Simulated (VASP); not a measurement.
# Si2MoN4 in VASP: single point with PBE+D4

Aim: the single point of Si2MoN4 with PBE+D4.

Everything below comes from runs of VASP 6.6.1. Logs are shortened: lines on timing, memory, paths and dates and some standing lists are left out, and cuts for length are marked.

### Step 1. The cell of the first run

The cell holds a sheet with vacuum, 7 atoms: a = 2.893 Å, b = 2.893 Å, c = 37.800 Å, α = 90.00°, β = 90.00°, γ = 120.00°.

### Step 2. Single point, PBE+D4

Contents of INCAR:

```
PREC = Accurate
ENCUT = 520
EDIFF = 1E-6
ISMEAR = 0
SIGMA = 0.03
LREAL = F
LASPH = T
NELM = 120
ALGO = Normal
ISIF = 2
LWAVE = F
LCHARG = F
LDIPOL = T
IDIPOL = 3
DIPOL = 0.5 0.5 0.278
GGA = PE
IVDW = 13
NBANDS = 30
GGA_COMPAT = F
NELMDL = -8
```

Contents of KPOINTS:

```
regular mesh
0
Gamma
  18 18 1
```

Contents of POSCAR:

```
Si2MoN4
1.0
    2.8932271127      0.0000000000      0.0000000000
   -1.4466135563      2.5056081785      0.0000000000
    0.0000000000      0.0000000000     37.8000000028
N Si Mo
4 2 1
Direct
    0.3333333333      0.6666666667      0.1854939279
    0.6666666667      0.3333333333      0.2449802627
    0.6666666667      0.3333333333      0.3105752928
    0.3333333333      0.6666666667      0.3700616276
    0.6666666667      0.3333333333      0.1989721066
    0.6666666667      0.3333333333      0.3565834490
    0.0000000000      0.0000000000      0.2777777778
```

Potentials or basis: VASP PAW PBE potentials, release 64 (N, Si, Mo_sv).

Started as:

```console
> cat potpaw_PBE.64/N/POTCAR potpaw_PBE.64/Si/POTCAR potpaw_PBE.64/Mo_sv/POTCAR > POTCAR
> mpirun -np 1 vasp_std > vasp.out
```

OUTCAR:

```text
PREC = Accurate
   ENCUT = 520
   EDIFF = 1E-6
   ISMEAR = 0
   LREAL = F
   LASPH = T
   NELM = 120
   ISIF = 2
   GGA = PE
   IVDW = 13
   NELMDL = -8

 ion  position               nearest neighbor table
   1  0.333  0.667  0.185-   5 1.75   5 1.75   5 1.75
   2  0.667  0.333  0.245-   5 1.74   7 2.08   7 2.08   7 2.08
   3  0.667  0.333  0.311-   6 1.74   7 2.08   7 2.08   7 2.08
   4  0.333  0.667  0.370-   6 1.75   6 1.75   6 1.75
   5  0.667  0.333  0.199-   2 1.74   1 1.75   1 1.75   1 1.75
   6  0.667  0.333  0.357-   3 1.74   4 1.75   4 1.75   4 1.75
   7  0.000  0.000  0.278-   3 2.08   3 2.08   3 2.08   2 2.08   2 2.08   2 2.08

  LATTYP: Found a hexagonal cell.
 ALAT       =     2.8932271127
 C/A-ratio  =    13.0649957747

  Lattice vectors:

 A1 = (   2.8932271127,   0.0000000000,   0.0000000000)
 A2 = (  -1.4466135563,   2.5056081785,   0.0000000000)
 A3 = (   0.0000000000,   0.0000000000,  37.8000000028)

Analysis of symmetry for initial positions (statically):
=====================================================================
 Subroutine PRICEL returns:
 Original cell was already a primitive cell.

 Routine SETGRP: Setting up the symmetry group for a
 hexagonal supercell.

 Subroutine GETGRP returns: Found 12 space group operations
 (whereof  6 operations were pure point group operations)
 out of a pool of 24 trial point group operations.

The static configuration has the point symmetry C_3v.
 The point group associated with its full space group is D_3h.

Analysis of symmetry for dynamics (positions and initial velocities):
=====================================================================
 Subroutine PRICEL returns:
 Original cell was already a primitive cell.

 Routine SETGRP: Setting up the symmetry group for a
 hexagonal supercell.

 Subroutine GETGRP returns: Found 12 space group operations
 (whereof  6 operations were pure point group operations)
 out of a pool of 24 trial point group operations.

The dynamic configuration has the point symmetry C_3v.
 The point group associated with its full space group is D_3h.

 Subroutine INISYM returns: Found 12 space group operations
 (whereof  6 operations are pure point group operations),
 and found     1 'primitive' translations

----------------------------------------------------------------------------------------

                                     Primitive cell

  volume of cell :     274.0233

  direct lattice vectors                    reciprocal lattice vectors
     2.893227113  0.000000000  0.000000000     0.345634809  0.199552350  0.000000000
    -1.446613556  2.505608179  0.000000000     0.000000000  0.399104700  0.000000000
     0.000000000  0.000000000 37.800000003     0.000000000  0.000000000  0.026455026

  length of vectors
     2.893227113  2.893227113 37.800000003     0.399104700  0.399104700  0.026455026

  position of ions in fractional coordinates (direct lattice)
     0.333333333  0.666666667  0.185493928
     0.666666667  0.333333333  0.244980263
     0.666666667  0.333333333  0.310575293
     0.333333333  0.666666667  0.370061628
     0.666666667  0.333333333  0.198972107
     0.666666667  0.333333333  0.356583449
     0.000000000  0.000000000  0.277777778

  ion indices of the primitive-cell ions
   primitive index   ion index
                 1           1
                 2           2
                 3           3
                 4           4
                 5           5
                 6           6
                 7           7

----------------------------------------------------------------------------------------

 KPOINTS: regular mesh

Automatic generation of k-mesh.
 Grid dimensions read from file:
 generate k-points for:   18   18    1

 Generating k-lattice:

  Cartesian coordinates                     Fractional coordinates (reciprocal lattice)
     0.019201934  0.011086242  0.000000000     0.055555556 -0.000000000  0.000000000
     0.000000000  0.022172483  0.000000000     0.000000000  0.055555556  0.000000000
     0.000000000  0.000000000  0.026455026     0.000000000  0.000000000  1.000000000

  Length of vectors
     0.022172483  0.022172483  0.026455026

  Shift w.r.t. Gamma in fractional coordinates (k-lattice)
     0.000000000  0.000000000  0.000000000

 Subroutine IBZKPT returns following result:
 ===========================================

 Found     37 irreducible k-points:

 Following reciprocal coordinates:
            Coordinates               Weight
  0.000000  0.000000  0.000000      1.000000
  0.055556  0.000000  0.000000      6.000000
  0.111111  0.000000  0.000000      6.000000
  0.166667  0.000000  0.000000      6.000000
  0.222222  0.000000  0.000000      6.000000
  0.277778  0.000000  0.000000      6.000000
[... 16 lines left out ...]
  0.333333  0.111111  0.000000     12.000000
  0.388889  0.111111  0.000000     12.000000
 [... further k-points ...]
   k-points           NKPTS =     37   k-points in BZ     NKDIM =     37   number of bands    NBANDS=     30
   number of dos      NEDOS =    301   number of ions     NIONS =      7
   total plane-waves  NPLWV = 165888
   dimension x,y,z NGX =    24 NGY =   24 NGZ =  288
   dimension x,y,z NGXF=    48 NGYF=   48 NGZF=  576
   ions per type =               4   2   1
   NGX,Y,Z   is equivalent  to a cutoff of  13.79, 13.79, 12.67 a.u.
   NGXF,Y,Z  is equivalent  to a cutoff of  27.58, 27.58, 25.33 a.u.
 SYSTEM =  unknown system
   PREC   = accura    normal or accurate (medium, high low for compatibility)
   ISTART =      0    job   : 0-new  1-cont  2-samecut
   ICHARG =      2    charge: 1-file 2-atom 10-const
   ISPIN  =      1    spin polarized calculation?
   LNONCOLLINEAR =      F non collinear calculations
   LSORBIT =      F    spin-orbit coupling
   LASPH  =      T    aspherical Exc in radial PAW
   ENCUT  =  520.0 eV  38.22 Ry    6.18 a.u.   5.38  5.38 70.28*2*pi/ulx,y,z
   NELM   =    120;   NELMIN=  2; NELMDL= -8     # of ELM steps
   EDIFF  = 0.1E-05   stopping-criterion for ELM
   LREAL  =      F    real-space projection
   EDIFFG = 0.1E-04   stopping-criterion for IOM
   NSW    =      0    number of steps for IOM
   IBRION =     -1    ionic relax: 0-MD 1-quasi-New 2-CG
   NFREE  =      0    steps in history (QN), initial steepest desc. (CG)
   ISIF   =      2    stress and relaxation
   ISYM   =      2    0-nonsym 1-usesym 2-fastsym
   POTIM  = 0.5000    time-step for ionic-motion
   TEBEG  =    0.0;   TEEND  =   0.0 temperature during run
   PSTRESS=    0.0 pullay stress
   NELECT =      42.0000    total number of electrons
   NUPDOWN=      -1.0000    fix difference up-down
   EMIN   =  10.00;   EMAX   =-10.00  energy-range for DOS
   EFERMI =   0.00;   METHOD = LEGACY
   ISMEAR =     0;   SIGMA  =   0.03  broadening in eV -4-tet -1-fermi 0-gaus
   EFERMI_NEDOS =   21; number of points for ismear=-14 and -15
   IALGO  =     38    algorithm
   IMIX   =      4    mixing-type and parameters
     AMIX     =   0.40;   BMIX     =  1.00
     AMIX_MAG =   1.60;   BMIX_MAG =  1.00
  volume/ion in A,a.u.               =      39.15       264.17
  Fermi-wavevector in a.u.,A,eV,Ry     =   0.876117  1.655621 10.443573  0.767581
  Thomas-Fermi vector in A             =   1.995882
   LORBIT       =      0    0 simple, 1 ext, 2 COOP (PROOUT), +10 PAW based schemes
   GGA     = PE    functional components
   LHFCALC =     F    Hartree Fock is set to
   AEXX    =    0.0000 exact exchange contribution
   IVDW    =    13    specifies the selected vdW correction
   LEPSILON=     F    determine dielectric tensor
   LRPA    =     F    only Hartree local field effects (RPA)
 non-spin polarized calculation
 Gauss-broadening in eV      SIGMA  =   0.03
  energy-cutoff  :      520.00
  volume of cell :      274.02
 maximum number of plane-waves:      7493
 NGX is ok and might be reduce to    24

 dipolmoment           0.000000      0.000000     -0.000000 electrons x Angstroem

 number of electron      41.9999995 magnetization

 dipolmoment           0.000000      0.000000      0.000000 electrons x Angstroem

 Free energy of the ion-electron system (eV)
  ---------------------------------------------------
  ext. energy  EPLUGINS =         0.00000000
  ---------------------------------------------------
  free energy    TOTEN  =       -61.71678721 eV

  energy without entropy =      -61.71678721  energy(sigma->0) =      -61.71678721

 E-fermi :  -1.3927     XC(G=0):  -3.3251

 val. band max:       -1.6790324081   @ k =   0.0000   0.0000   0.0000
 cond. band min:       0.0784245094   @ k =   0.3333   0.3333   0.0000
 fundamental gap:      1.7574569175
 Fermi energy:        -1.3926541712

 k-point     1 :       0.0000    0.0000    0.0000
  band No.  band energies     occupation
      1     -63.0583      2.00000
      2     -37.1863      2.00000
      3     -36.7579      2.00000
      4     -36.7579      2.00000
      5     -20.5305      2.00000
      6     -20.4263      2.00000
[... 22 lines left out ...]
     29       3.5208      0.00000
     30       3.7376      0.00000

 k-point     2 :       0.0556    0.0000    0.0000
  band No.  band energies     occupation
      1     -63.0545      2.00000
      2     -37.1802      2.00000
      3     -36.7883      2.00000
      4     -36.7644      2.00000
      5     -20.4788      2.00000
      6     -20.3771      2.00000
[... 22 lines left out ...]
     29       3.6158      0.00000
     30       3.8153      0.00000

 k-point     3 :       0.1111    0.0000    0.0000
  band No.  band energies     occupation
      1     -63.0436      2.00000
      2     -37.1626      2.00000
      3     -36.8753      2.00000
      4     -36.7830      2.00000
      5     -20.3253      2.00000
      6     -20.2308      2.00000
[... 22 lines left out ...]
     29       3.8728      0.00000
     30       4.0453      0.00000

 k-point     4 :       0.1667    0.0000    0.0000
  band No.  band energies     occupation
      1     -63.0269      2.00000
      2     -37.1356      2.00000
      3     -37.0065      2.00000
      4     -36.8114      2.00000
      5     -20.0754      2.00000
      6     -19.9925      2.00000
[... 22 lines left out ...]
     29       4.1354      0.00000
     30       4.3835      0.00000

 k-point     5 :       0.2222    0.0000    0.0000
  band No.  band energies     occupation
      1     -63.0063      2.00000
      2     -37.1645      2.00000
      3     -37.1022      2.00000
      4     -36.8461      2.00000
      5     -19.7390      2.00000
      6     -19.6713      2.00000
[... 22 lines left out ...]
     29       4.3388      0.00000
     30       4.8732      0.00000
[... 526 lines left out ...]
     29       4.8530      0.00000
     30       5.7288      0.00000

 k-point    22 :       0.2778    0.1111    0.0000
  band No.  band energies     occupation
      1     -62.9581      2.00000
      2     -37.4770      2.00000
      3     -37.0237      2.00000
      4     -36.9736      2.00000
      5     -18.7604      2.00000
      6     -18.7378      2.00000
[... 22 lines left out ...]
     29       5.4014      0.00000
     30       6.3027      0.00000

 k-point    23 :       0.3333    0.1111    0.0000
  band No.  band energies     occupation
      1     -62.9421      2.00000
      2     -37.5822      2.00000
      3     -37.0097      2.00000
      4     -36.9976      2.00000
      5     -18.3237      2.00000
      6     -18.3228      2.00000
[... 22 lines left out ...]
     29       5.8306      0.00000
     30       6.5788      0.00000

 k-point    24 :       0.3889    0.1111    0.0000
  band No.  band energies     occupation
      1     -62.9316      2.00000
      2     -37.6501      2.00000
      3     -37.0331      2.00000
      4     -36.9805      2.00000
      5     -17.9869      2.00000
      6     -17.9697      2.00000
[... 22 lines left out ...]
     29       6.0513      0.00000
     30       6.8984      0.00000

 [... further k-points ...]

------------------------ aborting loop because EDIFF is reached ----------------------------------------

 vacuum level on the upper side and lower side of the slab       (xc-potential included)        -0.007        -0.007

  DFT-D4 for vdW energy calculation

  Edisp (eV):   -2.14313

  FORCE on cell =-STRESS in cart. coord.  units (eV):
  Direction    XX          YY          ZZ          XY          YZ          ZX
  --------------------------------------------------------------------------------------
  -------------------------------------------------------------------------------------
  Total      -0.08225    -0.08225    -0.09163    -0.00000     0.00000     0.00000
  in kB      -0.48092    -0.48092    -0.53575    -0.00000     0.00000     0.00000
  external pressure =       -0.50 kB  Pullay stress =        0.00 kB

 VOLUME and BASIS-vectors are now :
 -----------------------------------------------------------------------------
  energy-cutoff  :      520.00
  volume of cell :      274.02
      direct lattice vectors                 reciprocal lattice vectors
     2.893227113  0.000000000  0.000000000     0.345634809  0.199552350  0.000000000
    -1.446613556  2.505608179  0.000000000     0.000000000  0.399104700  0.000000000
     0.000000000  0.000000000 37.800000003     0.000000000  0.000000000  0.026455026

 POSITION                                       TOTAL-FORCE (eV/Angst)
 -----------------------------------------------------------------------------------
     -0.00000      1.67041      7.01167        -0.000000     -0.000000      0.021374
      1.44661      0.83520      9.26025         0.000000      0.000000     -0.025269
      1.44661      0.83520     11.73975         0.000000      0.000000      0.025269
     -0.00000      1.67041     13.98833        -0.000000     -0.000000     -0.021374
      1.44661      0.83520      7.52115        -0.000000     -0.000000     -0.012243
      1.44661      0.83520     13.47885        -0.000000     -0.000000      0.012243
      0.00000      0.00000     10.50000         0.000000     -0.000000     -0.000000
 -----------------------------------------------------------------------------------
    total drift:                                0.000000     -0.000000      0.000009

  FREE ENERGIE OF THE ION-ELECTRON SYSTEM (eV)
  ---------------------------------------------------
  free  energy   TOTEN  =       -63.8599165898 eV

  energy  without entropy=      -63.8599165898  energy(sigma->0) =      -63.85991659

 vacuum level on the upper side and lower side of the slab         3.678         3.678
```

Wall time 11 min (1 thread of Oxide Virtual Turin-like, shared host); peak memory 0.55 GiB.

Results:

```
Free energy                : -63.8599 eV
Largest force              : 0.025 eV/Å
Band gap on the k mesh     : 1.76 eV (least direct gap 2.10 eV)
Dispersion energy per atom : -0.306 eV
```

Forces in eV/Å, atoms in the order of the input:
```
N    0.000  0.000  0.021
N    0.000  0.000 -0.025
N    0.000  0.000  0.025
N    0.000  0.000 -0.021
Si   0.000  0.000 -0.012
Si   0.000  0.000  0.012
Mo   0.000  0.000  0.000
```

Levels at points of the mesh, in eV from the valence-band top:
```tsv
k point	band 17	band 18	band 19	band 20	band 21	band 22	band 23	band 24	band 25	band 26
(0.00, 0.00, 0.00)	-3.70	-2.60	-2.60	-2.35	0.00	2.82	2.82	3.15	3.15	4.07
(0.50, 0.00, 0.00)	-4.12	-2.74	-1.99	-1.93	-1.03	2.42	2.90	3.16	3.52	4.89
```
